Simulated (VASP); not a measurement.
# BPWSeS (an interface model) (r.s) in VASP: single point with r2SCAN+rVV10

Aim: the single point of BPWSeS (an interface model) (r.s) with r2SCAN+rVV10.

Everything below comes from runs of VASP 6.6.1. Logs are shortened: lines on timing, memory, paths and dates and some standing lists are left out, and cuts for length are marked.

## Step 1: The cell of the first run

The cell holds layers of an interface, 5 atoms: a = 3.218 Å, b = 3.218 Å, c = 21.400 Å, α = 90.00°, β = 90.00°, γ = 120.00°.

## Step 2: Single point, r2SCAN+rVV10

Contents of POSCAR:

```
BPWSeS
1.0
    3.2175800203      0.0000000000      0.0000000000
   -1.6087900101      2.7865060363      0.0000000000
    0.0000000000      0.0000000000     21.4000000000
S W Se B P
1 1 1 1 1
Direct
    0.6666666667      0.3333333333      0.3438885543
    0.3333333333      0.6666666667      0.4156466440
    0.6666666667      0.3333333333      0.4952831078
    0.3333333333      0.6666666667      0.6585048832
    0.0000000000      0.0000000000      0.6581721378
```

Contents of INCAR.step1:

```
PREC = Accurate
ENCUT = 460
ISMEAR = 0
SIGMA = 0.04
LREAL = False
LASPH = True
NELM = 120
LDIPOL = True
IDIPOL = 3
DIPOL = 0.5 0.5 0.514
NBANDS = 25
GGA = PE
ALGO = Normal
EDIFF = 1E-5
LWAVE = True
LCHARG = False
GGA_COMPAT = False
NELMDL = -8
```

Contents of INCAR.step2:

```
PREC = Accurate
ENCUT = 460
EDIFF = 1E-6
ISMEAR = 0
SIGMA = 0.04
LREAL = False
LASPH = True
NELM = 120
ALGO = Normal
ISIF = 2
LWAVE = False
LCHARG = True
LDIPOL = True
IDIPOL = 3
DIPOL = 0.5 0.5 0.514
METAGGA = R2SCAN
LMIXTAU = True
LUSE_VDW = True
IVDW_NL = 2
BPARAM = 11.95
CPARAM = 0.0093
LELF = True
LVHAR = True
LVACPOTAV = True
NBANDS = 25
ISTART = 1
GGA_COMPAT = False
```

Contents of KPOINTS:

```
regular mesh
0
Gamma
  12 12 1
```

Potentials or basis: VASP PAW PBE potentials, release 64 (S, W_sv, Se, B, P).

Command:

```
$ cat potpaw_PBE.64/S/POTCAR potpaw_PBE.64/W_sv/POTCAR potpaw_PBE.64/Se/POTCAR potpaw_PBE.64/B/POTCAR potpaw_PBE.64/P/POTCAR > POTCAR
$ cp INCAR.step1 INCAR
$ mpirun -np 1 vasp_std > vasp.out
$ cp INCAR.step2 INCAR
$ mpirun -np 1 vasp_std > vasp.out
```

OUTCAR:

```text
PREC = Accurate
   ENCUT = 460
   EDIFF = 1E-6
   ISMEAR = 0
   LREAL = False
   LASPH = True
   NELM = 120
   ISIF = 2
   METAGGA = R2SCAN
   IVDW_NL = 2
   BPARAM = 11.95
   ISTART = 1

 ion  position               nearest neighbor table
   1  0.667  0.333  0.344-   2 2.41   2 2.41   2 2.41
   2  0.333  0.667  0.416-   1 2.41   1 2.41   1 2.41   3 2.52   3 2.52   3 2.52
   3  0.667  0.333  0.495-   2 2.52   2 2.52   2 2.52
   4  0.333  0.667  0.659-   5 1.86   5 1.86   5 1.86
   5  0.000  0.000  0.658-   4 1.86   4 1.86   4 1.86

  LATTYP: Found a hexagonal cell.
 ALAT       =     3.2175800203
 C/A-ratio  =     6.6509612395

  Lattice vectors:

 A1 = (   3.2175800203,   0.0000000000,   0.0000000000)
 A2 = (  -1.6087900101,   2.7865060363,   0.0000000000)
 A3 = (   0.0000000000,   0.0000000000,  21.4000000000)

Analysis of symmetry for initial positions (statically):
=====================================================================
 Subroutine PRICEL returns:
 Original cell was already a primitive cell.

 Routine SETGRP: Setting up the symmetry group for a
 hexagonal supercell.

 Subroutine GETGRP returns: Found  6 space group operations
 (whereof  6 operations were pure point group operations)
 out of a pool of 24 trial point group operations.

The static configuration has the point symmetry C_3v.

Analysis of symmetry for dynamics (positions and initial velocities):
=====================================================================
 Subroutine PRICEL returns:
 Original cell was already a primitive cell.

 Routine SETGRP: Setting up the symmetry group for a
 hexagonal supercell.

 Subroutine GETGRP returns: Found  6 space group operations
 (whereof  6 operations were pure point group operations)
 out of a pool of 24 trial point group operations.

The dynamic configuration has the point symmetry C_3v.

 Subroutine INISYM returns: Found  6 space group operations
 (whereof  6 operations are pure point group operations),
 and found     1 'primitive' translations

----------------------------------------------------------------------------------------

                                     Primitive cell

  volume of cell :     191.8683

  direct lattice vectors                    reciprocal lattice vectors
     3.217580020  0.000000000  0.000000000     0.310792581  0.179436180  0.000000000
    -1.608790010  2.786506036  0.000000000     0.000000000  0.358872361  0.000000000
     0.000000000  0.000000000 21.400000000     0.000000000  0.000000000  0.046728972

  length of vectors
     3.217580020  3.217580020 21.400000000     0.358872361  0.358872361  0.046728972

  position of ions in fractional coordinates (direct lattice)
     0.666666667  0.333333333  0.343888554
     0.333333333  0.666666667  0.415646644
     0.666666667  0.333333333  0.495283108
     0.333333333  0.666666667  0.658504883
     0.000000000  0.000000000  0.658172138

  ion indices of the primitive-cell ions
   primitive index   ion index
                 1           1
                 2           2
                 3           3
                 4           4
                 5           5

----------------------------------------------------------------------------------------

 KPOINTS: regular mesh

Automatic generation of k-mesh.
 Grid dimensions read from file:
 generate k-points for:   12   12    1

 Generating k-lattice:

  Cartesian coordinates                     Fractional coordinates (reciprocal lattice)
     0.025899382  0.014953015  0.000000000     0.083333333  0.000000000  0.000000000
     0.000000000  0.029906030  0.000000000     0.000000000  0.083333333  0.000000000
     0.000000000  0.000000000  0.046728972     0.000000000  0.000000000  1.000000000

  Length of vectors
     0.029906030  0.029906030  0.046728972

  Shift w.r.t. Gamma in fractional coordinates (k-lattice)
     0.000000000  0.000000000  0.000000000

 Subroutine IBZKPT returns following result:
 ===========================================

 Found     19 irreducible k-points:

 Following reciprocal coordinates:
            Coordinates               Weight
  0.000000  0.000000  0.000000      1.000000
  0.083333 -0.000000  0.000000      6.000000
  0.166667 -0.000000  0.000000      6.000000
  0.250000 -0.000000  0.000000      6.000000
  0.333333 -0.000000  0.000000      6.000000
  0.416667 -0.000000  0.000000      6.000000
[... 11 lines left out ...]
  0.333333  0.250000  0.000000     12.000000
  0.333333  0.333333  0.000000      2.000000
   k-points           NKPTS =     19   k-points in BZ     NKDIM =     19   number of bands    NBANDS=     25
   number of dos      NEDOS =    301   number of ions     NIONS =      5
   total plane-waves  NPLWV =  86400
   dimension x,y,z NGX =    24 NGY =   24 NGZ =  150
   dimension x,y,z NGXF=    48 NGYF=   48 NGZF=  300
   ions per type =               1   1   1   1   1
   NGX,Y,Z   is equivalent  to a cutoff of  12.40, 12.40, 11.65 a.u.
   NGXF,Y,Z  is equivalent  to a cutoff of  24.80, 24.80, 23.31 a.u.
 SYSTEM =  unknown system
   PREC   = accura    normal or accurate (medium, high low for compatibility)
   ISTART =      1    job   : 0-new  1-cont  2-samecut
   ICHARG =      0    charge: 1-file 2-atom 10-const
   ISPIN  =      1    spin polarized calculation?
   LNONCOLLINEAR =      F non collinear calculations
   LSORBIT =      F    spin-orbit coupling
   LASPH  =      T    aspherical Exc in radial PAW
   ENCUT  =  460.0 eV  33.81 Ry    5.81 a.u.   5.63  5.63 37.42*2*pi/ulx,y,z
   NELM   =    120;   NELMIN=  2; NELMDL=  0     # of ELM steps
   EDIFF  = 0.1E-05   stopping-criterion for ELM
   LREAL  =      F    real-space projection
   EDIFFG = 0.1E-04   stopping-criterion for IOM
   NSW    =      0    number of steps for IOM
   IBRION =     -1    ionic relax: 0-MD 1-quasi-New 2-CG
   NFREE  =      0    steps in history (QN), initial steepest desc. (CG)
   ISIF   =      2    stress and relaxation
   ISYM   =      2    0-nonsym 1-usesym 2-fastsym
   POTIM  = 0.5000    time-step for ionic-motion
   TEBEG  =    0.0;   TEEND  =   0.0 temperature during run
   PSTRESS=    0.0 pullay stress
   NELECT =      34.0000    total number of electrons
   NUPDOWN=      -1.0000    fix difference up-down
   EMIN   =  10.00;   EMAX   =-10.00  energy-range for DOS
   EFERMI =   0.00;   METHOD = LEGACY
   ISMEAR =     0;   SIGMA  =   0.04  broadening in eV -4-tet -1-fermi 0-gaus
   EFERMI_NEDOS =   21; number of points for ismear=-14 and -15
   IALGO  =     38    algorithm
   IMIX   =      4    mixing-type and parameters
     AMIX     =   0.40;   BMIX     =  1.00
     AMIX_MAG =   1.60;   BMIX_MAG =  1.00
  volume/ion in A,a.u.               =      38.37       258.96
  Fermi-wavevector in a.u.,A,eV,Ry     =   0.919532  1.737663 11.504253  0.845539
  Thomas-Fermi vector in A             =   2.044736
   LORBIT       =      0    0 simple, 1 ext, 2 COOP (PROOUT), +10 PAW based schemes
   METAGGA = R2SCAN    functional components
   LHFCALC =     F    Hartree Fock is set to
   AEXX    =    0.0000 exact exchange contribution
   IVDW_NL    =     2    kernel type
   BPARAM     =11.9500
   IVDW    =     0    specifies the selected vdW correction
   LEPSILON=     F    determine dielectric tensor
   LRPA    =     F    only Hartree local field effects (RPA)
 non-spin polarized calculation
 Gauss-broadening in eV      SIGMA  =   0.04
  energy-cutoff  :      460.00
  volume of cell :      191.87
 maximum number of plane-waves:      4335
 NGX is ok and might be reduce to    24
   NGX = 11   NGY = 11   NGZ = 75

 number of electron      34.0000006 magnetization

 dipolmoment           0.000000      0.000000     -0.040762 electrons x Angstroem

 Free energy of the ion-electron system (eV)
  ---------------------------------------------------
  ext. energy  EPLUGINS =         0.00000000
  ---------------------------------------------------
  free energy    TOTEN  =       -91.57812847 eV

  energy without entropy =      -91.57812847  energy(sigma->0) =      -91.57812847

 E-fermi :  -0.0398     XC(G=0):  -5.4326

 val. band max:       -0.3976296688   @ k =   0.3333   0.3333   0.0000
 cond. band min:       0.3946101585   @ k =   0.3333   0.3333   0.0000
 fundamental gap:      0.7922398273
 Fermi energy:        -0.0398051864

 k-point     1 :       0.0000    0.0000    0.0000
  band No.  band energies     occupation
      1     -76.4030      2.00000
      2     -40.0121      2.00000
      3     -39.8495      2.00000
      4     -39.8495      2.00000
      5     -16.0627      2.00000
      6     -15.0542      2.00000
[... 17 lines left out ...]
     24       4.3098      0.00000
     25       5.1421      0.00000

 k-point     2 :       0.0833   -0.0000    0.0000
  band No.  band energies     occupation
      1     -76.4019      2.00000
      2     -40.0080      2.00000
      3     -39.8712      2.00000
      4     -39.8545      2.00000
      5     -15.9455      2.00000
      6     -14.9433      2.00000
[... 17 lines left out ...]
     24       4.7613      0.00000
     25       5.4190      0.00000

 k-point     3 :       0.1667   -0.0000    0.0000
  band No.  band energies     occupation
      1     -76.3989      2.00000
      2     -39.9968      2.00000
      3     -39.9303      2.00000
      4     -39.8683      2.00000
      5     -15.6097      2.00000
      6     -14.6152      2.00000
[... 17 lines left out ...]
     24       5.8476      0.00000
     25       5.9673      0.00000

 k-point     4 :       0.2500   -0.0000    0.0000
  band No.  band energies     occupation
      1     -76.3948      2.00000
      2     -40.0099      2.00000
      3     -39.9814      2.00000
      4     -39.8870      2.00000
      5     -15.1050      2.00000
      6     -14.1181      2.00000
[... 17 lines left out ...]
     24       5.2105      0.00000
     25       6.4843      0.00000

 k-point     5 :       0.3333   -0.0000    0.0000
  band No.  band energies     occupation
      1     -76.3907      2.00000
      2     -40.0885      2.00000
      3     -39.9660      2.00000
      4     -39.9057      2.00000
      5     -14.5238      2.00000
      6     -13.8145      2.00000
[... 17 lines left out ...]
     24       5.9561      0.00000
     25       6.6149      0.00000

 k-point     6 :       0.4167   -0.0000    0.0000
  band No.  band energies     occupation
      1     -76.3877      2.00000
      2     -40.1454      2.00000
      3     -39.9547      2.00000
      4     -39.9193      2.00000
      5     -14.0230      2.00000
      6     -13.6189      2.00000
[... 17 lines left out ...]
     24       5.4053      0.00000
     25       6.9256      0.00000
[... 253 lines left out ...]
 k-point    16 :       0.4167    0.1667    0.0000
  band No.  band energies     occupation
      1     -76.3857      2.00000
      2     -40.1402      2.00000
      3     -39.9739      2.00000
      4     -39.9470      2.00000
      5     -13.6660      2.00000
      6     -13.4612      2.00000
[... 17 lines left out ...]
     24       5.4357      0.00000
     25       7.2218      0.00000

 k-point    17 :       0.2500    0.2500    0.0000
  band No.  band energies     occupation
      1     -76.3866      2.00000
      2     -40.1077      2.00000
      3     -39.9845      2.00000
      4     -39.9506      2.00000
      5     -13.8587      2.00000
      6     -13.5272      2.00000
[... 17 lines left out ...]
     24       6.4198      0.00000
     25       7.0995      0.00000

 k-point    18 :       0.3333    0.2500    0.0000
  band No.  band energies     occupation
      1     -76.3851      2.00000
      2     -40.1115      2.00000
      3     -40.0164      2.00000
      4     -39.9450      2.00000
      5     -13.5789      2.00000
      6     -13.4114      2.00000
[... 17 lines left out ...]
     24       6.3083      0.00000
     25       6.6420      0.00000

 k-point    19 :       0.3333    0.3333    0.0000
  band No.  band energies     occupation
      1     -76.3846      2.00000
      2     -40.0862      2.00000
      3     -40.0549      2.00000
      4     -39.9429      2.00000
      5     -13.4775      2.00000
      6     -13.3646      2.00000
[... 17 lines left out ...]
     24       6.4222      0.00000
     25       6.5157      0.00000

------------------------ aborting loop because EDIFF is reached ----------------------------------------

  FORCE on cell =-STRESS in cart. coord.  units (eV):
  Direction    XX          YY          ZZ          XY          YZ          ZX
  --------------------------------------------------------------------------------------
  -------------------------------------------------------------------------------------
  Total        0.0676446      0.0676446      0.1712461      0.0000000     -0.0000000     -0.0000000
  in kB        0.5648599      0.5648599      1.4299737      0.0000000     -0.0000000     -0.0000000
  external PRESSURE =       0.8532312 kB  Pullay stress =       0.0000000 kB

 VOLUME and BASIS-vectors are now :
 -----------------------------------------------------------------------------
  energy-cutoff  :      460.00
  volume of cell :      191.87
      direct lattice vectors                 reciprocal lattice vectors
     3.217580020  0.000000000  0.000000000     0.310792581  0.179436180  0.000000000
    -1.608790010  2.786506036  0.000000000     0.000000000  0.358872361  0.000000000
     0.000000000  0.000000000 21.400000000     0.000000000  0.000000000  0.046728972

 POSITION                                       TOTAL-FORCE (eV/Angst)
 -----------------------------------------------------------------------------------
      1.60879      0.92884      7.35922         0.000000      0.000000     -0.037988
     -0.00000      1.85767      8.89484        -0.000000      0.000000     -0.049045
      1.60879      0.92884     10.59906         0.000000     -0.000000      0.084346
     -0.00000      1.85767     14.09200        -0.000000     -0.000000      0.002360
      0.00000      0.00000     14.08488        -0.000000      0.000000      0.000326
 -----------------------------------------------------------------------------------
    total drift:                                0.000001      0.000001     -0.000222

  FREE ENERGIE OF THE ION-ELECTRON SYSTEM (eV)
  ---------------------------------------------------
  free  energy   TOTEN  =       -91.5781284675 eV

  energy  without entropy=      -91.5781284675  energy(sigma->0) =      -91.57812847

 vacuum level on the upper side and lower side of the slab         4.661         5.483
```

Wall time 7.8 min (1 thread of Intel Xeon Platinum 8488C (Sapphire Rapids), shared host); peak memory 0.67 GiB.

Results:

| Item | Value |
| --- | --- |
| Free energy | -91.5781 eV |
| Largest force | 0.084 eV/Å |
| Band gap on the k mesh | 0.79 eV, direct |

Forces on the atoms (eV/Å):
```
S    0.000  0.000 -0.038
W    0.000  0.000 -0.049
Se   0.000  0.000  0.084
B    0.000  0.000  0.002
P    0.000  0.000  0.000
```

Levels at points of the mesh, in eV from the valence-band top:
```csv
k point,band 14,band 15,band 16,band 17,band 18,band 19,band 20,band 21
"(0.00, 0.00, 0.00)",-2.02,-1.44,-1.44,-0.19,3.07,3.07,3.30,3.30
"(0.50, 0.00, 0.00)",-2.50,-1.37,-1.20,-1.08,1.42,2.81,2.84,3.15
```

Caveat: the PAW data sets were made with another functional, which shifts forces and pressure a little; spin-orbit coupling is left out, which moves the levels of the heavy elements.
